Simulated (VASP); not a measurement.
# Co (P6_3/mmc) in VASP: single point with PBEsol

Aim: the single point of Co with PBEsol.

All numbers are computed with VASP 6.6.1; they aren't measurements. Logs are shortened: lines on timing, memory, paths and dates and some standing lists are left out, and cuts for length are marked.

**1. The cell of the first run**

The structure is hexagonal, space group P6_3/mmc (No. 194). Conventional cell: a = 2.456 Å, b = 2.456 Å, c = 3.972 Å, α = 90.00°, β = 90.00°, γ = 120.00°. Within 3.2 Å of Co (site symmetry -6m2) lie 12 Co at 2.44 to 2.46 Å.

**2. Single point, PBEsol, collinear spin, ferromagnetic start**

Input file INCAR:

```
  ALGO = Normal
  EDIFF = 1E-6
  ENCUT = 520
  GGA = PS
  ISIF = 2
  ISMEAR = -1
  ISPIN = 2
  LASPH = T
  LCHARG = F
  LMAXMIX = 4
  LORBIT = 11
  LREAL = F
  LWAVE = F
  MAGMOM = 1.7 1.7 1.7 1.7
  NBANDS = 30
  NELM = 150
  PREC = Accurate
  SIGMA = 0.1
```

Input file KPOINTS:

```
k-points
0
Gamma
  15 9 9
```

Input file POSCAR:

```
Co
1.0
   -1.2281975812      2.1273006124      0.0000000000
    0.0000000000      0.0000000000      3.9720894594
    3.6845927436      2.1273006124      0.0000000000
Co
4
Direct
    0.5000000000      0.2500000000      0.1666666670
    0.0000000000      0.2500000000      0.6666666670
    0.0000000000      0.7500000000      0.3333333330
    0.5000000000      0.7500000000      0.8333333330
```

Potentials or basis: VASP PAW PBE potentials, release 64 (Co).

Command:

```sh
$ cat potpaw_PBE.64/Co/POTCAR > POTCAR
$ mpirun -np 1 vasp_std > vasp.out
```

OUTCAR:

```text
EDIFF = 1E-6
   ENCUT = 520
   GGA = PS
   ISIF = 2
   ISMEAR = -1
   ISPIN = 2
   LASPH = T
   LORBIT = 11
   LREAL = F
   NELM = 150
   PREC = Accurate

 ion  position               nearest neighbor table
   1  0.500  0.250  0.167-   3 2.44   3 2.44   3 2.44   3 2.44   4 2.44   4 2.44   2 2.46   2 2.46
                             2 2.46   2 2.46
   2  0.000  0.250  0.667-   4 2.44   4 2.44   4 2.44   4 2.44   3 2.44   3 2.44   1 2.46   1 2.46
                             1 2.46   1 2.46
   3  0.000  0.750  0.333-   1 2.44   1 2.44   1 2.44   1 2.44   2 2.44   2 2.44   4 2.46   4 2.46
                             4 2.46   4 2.46
   4  0.500  0.750  0.833-   2 2.44   2 2.44   2 2.44   2 2.44   1 2.44   1 2.44   3 2.46   3 2.46
                             3 2.46   3 2.46

  LATTYP: Found a simple orthorhombic cell.
 ALAT       =     2.4563951624
 B/A-ratio  =     1.6170400920
 C/A-ratio  =     1.7320508076

  Lattice vectors:

 A1 = (  -1.2281975812,   2.1273006124,   0.0000000000)
 A2 = (   0.0000000000,   0.0000000000,   3.9720894594)
 A3 = (   3.6845927436,   2.1273006124,   0.0000000000)

Analysis of symmetry for initial positions (statically):
=====================================================================
 Subroutine PRICEL returns following result:

  LATTYP: Found a hexagonal cell.
 ALAT       =     2.4563951624
 C/A-ratio  =     1.6170400920
[... 12 lines left out ...]
 Subroutine GETGRP returns: Found  8 space group operations
 (whereof  4 operations were pure point group operations)
 out of a pool of  8 trial point group operations.

The static configuration has the point symmetry C_2h.
 The point group associated with its full space group is D_2h.

Analysis of symmetry for dynamics (positions and initial velocities):
=====================================================================
 Subroutine PRICEL returns following result:

  LATTYP: Found a hexagonal cell.
 ALAT       =     2.4563951624
 C/A-ratio  =     1.6170400920
[... 12 lines left out ...]
 Subroutine GETGRP returns: Found  8 space group operations
 (whereof  4 operations were pure point group operations)
 out of a pool of  8 trial point group operations.

The dynamic configuration has the point symmetry C_2h.
 The point group associated with its full space group is D_2h.

Analysis of structural, dynamic, and magnetic symmetry:
=====================================================================
 Subroutine PRICEL returns following result:

  LATTYP: Found a hexagonal cell.
 ALAT       =     2.4563951624
 C/A-ratio  =     1.6170400920
[... 12 lines left out ...]
 Subroutine GETGRP returns: Found  8 space group operations
 (whereof  4 operations were pure point group operations)
 out of a pool of  8 trial point group operations.

The overall configuration has the point symmetry C_2h.
 The point group associated with its full space group is D_2h.

 Subroutine INISYM returns: Found  8 space group operations
 (whereof  4 operations are pure point group operations),
 and found     2 'primitive' translations

----------------------------------------------------------------------------------------

                                     Primitive cell

  volume of cell :      20.7561

  direct lattice vectors                    reciprocal lattice vectors
     1.228197581  2.127300612  0.000000000     0.000000000  0.470079308  0.000000000
    -2.456395162  0.000000000  0.000000000    -0.407100623  0.235039654  0.000000000
     0.000000000  0.000000000  3.972089459     0.000000000  0.000000000  0.251756666

  length of vectors
     2.456395162  2.456395162  3.972089459     0.470079308  0.470079308  0.251756666

  position of ions in fractional coordinates (direct lattice)
     0.666666667  0.333333333  0.250000000
     0.333333333  0.666666667  0.750000000

  ion indices of the primitive-cell ions
   primitive index   ion index
                 1           1
                 2           4

----------------------------------------------------------------------------------------

 KPOINTS: k-points

Automatic generation of k-mesh.
 Grid dimensions read from file:
 generate k-points for:   15    9    9

 Generating k-lattice:

  Cartesian coordinates                     Fractional coordinates (reciprocal lattice)
    -0.013570021  0.023503965  0.000000000     0.066666667  0.000000000  0.000000000
     0.000000000  0.000000000  0.027972963     0.000000000  0.111111111  0.000000000
     0.022616701  0.013057759  0.000000000    -0.000000000  0.000000000  0.111111111

  Length of vectors
     0.027140042  0.027972963  0.026115517

  Shift w.r.t. Gamma in fractional coordinates (k-lattice)
     0.000000000  0.000000000  0.000000000

 Subroutine IBZKPT returns following result:
 ===========================================

 Found    200 irreducible k-points:

 Following reciprocal coordinates:
            Coordinates               Weight
  0.000000  0.000000  0.000000      1.000000
  0.066667  0.000000  0.000000      2.000000
  0.133333  0.000000  0.000000      2.000000
  0.200000  0.000000 -0.000000      2.000000
  0.266667  0.000000  0.000000      2.000000
  0.333333  0.000000  0.000000      2.000000
[... 16 lines left out ...]
  0.400000  0.222222  0.000000      4.000000
  0.466667  0.222222  0.000000      4.000000
 [... further k-points ...]
   k-points           NKPTS =    200   k-points in BZ     NKDIM =    200   number of bands    NBANDS=     30
   number of dos      NEDOS =    301   number of ions     NIONS =      4
   total plane-waves  NPLWV =  17280
   dimension x,y,z NGX =    18 NGY =   30 NGZ =   32
   dimension x,y,z NGXF=    36 NGYF=   60 NGZF=   64
   ions per type =               4
   NGX,Y,Z   is equivalent  to a cutoff of  12.18, 12.56, 12.50 a.u.
   NGXF,Y,Z  is equivalent  to a cutoff of  24.36, 25.11, 25.01 a.u.
 SYSTEM =  unknown system
   PREC   = accura    normal or accurate (medium, high low for compatibility)
   ISTART =      0    job   : 0-new  1-cont  2-samecut
   ICHARG =      2    charge: 1-file 2-atom 10-const
   ISPIN  =      2    spin polarized calculation?
   LNONCOLLINEAR =      F non collinear calculations
   LSORBIT =      F    spin-orbit coupling
   LASPH  =      T    aspherical Exc in radial PAW
   ENCUT  =  520.0 eV  38.22 Ry    6.18 a.u.   4.57  7.39  7.91*2*pi/ulx,y,z
   NELM   =    150;   NELMIN=  2; NELMDL= -5     # of ELM steps
   EDIFF  = 0.1E-05   stopping-criterion for ELM
   LREAL  =      F    real-space projection
   EDIFFG = 0.1E-04   stopping-criterion for IOM
   NSW    =      0    number of steps for IOM
   IBRION =     -1    ionic relax: 0-MD 1-quasi-New 2-CG
   NFREE  =      0    steps in history (QN), initial steepest desc. (CG)
   ISIF   =      2    stress and relaxation
   ISYM   =      2    0-nonsym 1-usesym 2-fastsym
   POTIM  = 0.5000    time-step for ionic-motion
   TEBEG  =    0.0;   TEEND  =   0.0 temperature during run
   PSTRESS=    0.0 pullay stress
   NELECT =      36.0000    total number of electrons
   NUPDOWN=      -1.0000    fix difference up-down
   EMIN   =  10.00;   EMAX   =-10.00  energy-range for DOS
   EFERMI =   0.00;   METHOD = LEGACY
   ISMEAR =    -1;   SIGMA  =   0.10  broadening in eV -4-tet -1-fermi 0-gaus
   EFERMI_NEDOS =   21; number of points for ismear=-14 and -15
   IALGO  =     38    algorithm
   IMIX   =      4    mixing-type and parameters
     AMIX     =   0.40;   BMIX     =  1.00
     AMIX_MAG =   1.60;   BMIX_MAG =  1.00
  volume/ion in A,a.u.               =      10.38        70.03
  Fermi-wavevector in a.u.,A,eV,Ry     =   1.561170  2.950184 33.160838  2.437253
  Thomas-Fermi vector in A             =   2.664275
   LORBIT       =     11    0 simple, 1 ext, 2 COOP (PROOUT), +10 PAW based schemes
   GGA     = PS    functional components
   LHFCALC =     F    Hartree Fock is set to
   AEXX    =    0.0000 exact exchange contribution
   IVDW    =     0    specifies the selected vdW correction
   LEPSILON=     F    determine dielectric tensor
   LRPA    =     F    only Hartree local field effects (RPA)
 spin polarized calculation
  energy-cutoff  :      520.00
  volume of cell :       41.51
 maximum number of plane-waves:      1146
   NGX =  9   NGY = 15   NGZ = 15

 number of electron      36.0000007 magnetization       6.2582006

 Free energy of the ion-electron system (eV)
  ---------------------------------------------------
  ext. energy  EPLUGINS =         0.00000000
  ---------------------------------------------------
  free energy    TOTEN  =       -31.00341496 eV

  energy without entropy =      -30.88282123  energy(sigma->0) =      -30.94311809

 E-fermi :  10.7054     XC(G=0): -13.8438

 val. band max:       10.6961325867   @ k =   0.2000   0.1111   0.2222
 cond. band min:      10.7055514613   @ k =   0.2000   0.4444   0.1111
 fundamental gap:      0.0094188746
 Fermi energy:        10.7053812088

 spin component 1

 k-point     1 :       0.0000    0.0000    0.0000
  band No.  band energies     occupation
      1       1.4746      1.00000
      2       5.3580      1.00000
      3       5.7502      1.00000
      4       5.7874      1.00000
      5       6.0631      1.00000
      6       7.9166      1.00000
[... 781 lines left out ...]
     29      23.3847      0.00000
     30      23.5195      0.00000

 [... further k-points ...]

 spin component 2

 k-point     1 :       0.0000    0.0000    0.0000
  band No.  band energies     occupation
      1       1.5430      1.00000
      2       6.2886      1.00000
      3       6.6485      1.00000
      4       6.9127      1.00000
      5       7.2399      1.00000
      6       8.7792      1.00000
[... 781 lines left out ...]
     29      23.8501      0.00000
     30      23.9555      0.00000

 [... further k-points ...]

------------------------ aborting loop because EDIFF is reached ----------------------------------------

  FORCE on cell =-STRESS in cart. coord.  units (eV):
  Direction    XX          YY          ZZ          XY          YZ          ZX
  --------------------------------------------------------------------------------------
  -------------------------------------------------------------------------------------
  Total       -0.2371847     -0.2154649     -0.2719424     -0.0188099      0.0000000      0.0000000
  in kB       -9.1542158     -8.3159330    -10.4956994     -0.7259742      0.0000000      0.0000000
  external PRESSURE =      -9.3219494 kB  Pullay stress =       0.0000000 kB

 VOLUME and BASIS-vectors are now :
 -----------------------------------------------------------------------------
  energy-cutoff  :      520.00
  volume of cell :       41.51
      direct lattice vectors                 reciprocal lattice vectors
    -1.228197581  2.127300612  0.000000000    -0.203550311  0.352559481  0.000000000
     0.000000000  0.000000000  3.972089459     0.000000000  0.000000000  0.251756666
     3.684592744  2.127300612  0.000000000     0.203550311  0.117519827  0.000000000

 POSITION                                       TOTAL-FORCE (eV/Angst)
 -----------------------------------------------------------------------------------
      0.00000      1.41820      0.99302         0.000129      0.000075      0.000000
      2.45640      1.41820      0.99302         0.000129      0.000075      0.000000
      1.22820      0.70910      2.97907        -0.000129     -0.000075     -0.000000
      2.45640      2.83640      2.97907        -0.000129     -0.000075     -0.000000
 -----------------------------------------------------------------------------------
    total drift:                                0.000000      0.000000      0.000000

  FREE ENERGIE OF THE ION-ELECTRON SYSTEM (eV)
  ---------------------------------------------------
  free  energy   TOTEN  =       -31.0034149563 eV

  energy  without entropy=      -30.8828212261  energy(sigma->0) =      -30.94311809

 total charge

# of ion       s       p       d       tot
------------------------------------------
    1        0.508   0.565   7.289   8.362
    2        0.508   0.565   7.289   8.362
    3        0.508   0.565   7.289   8.362
    4        0.508   0.565   7.289   8.362
--------------------------------------------------
tot          2.032   2.258  29.157  33.447

 magnetization (x)

# of ion       s       p       d       tot
------------------------------------------
    1       -0.015  -0.051   1.638   1.572
    2       -0.015  -0.051   1.638   1.572
    3       -0.015  -0.051   1.638   1.572
    4       -0.015  -0.051   1.638   1.572
--------------------------------------------------
tot         -0.060  -0.204   6.551   6.287
```

Run time: 10 min. Hardware: 1 thread of Intel Xeon 8259CL, shared host; peak memory 0.41 GiB.

Results:

```
Free energy                                           : -31.0034 eV
Pressure                                              : -0.9 GPa
Net moment                                            : 6.26 μB per cell
Site moments                                          : Co +1.57 μB
Valence electrons inside the program's atomic spheres : Co 8.36
```

Stress tensor (GPa, compression positive):
```
-0.92 -0.07  0.00
-0.07 -0.83  0.00
 0.00  0.00 -1.05
```

Caveat: the PAW data sets were made with another functional, which shifts forces and pressure a little.
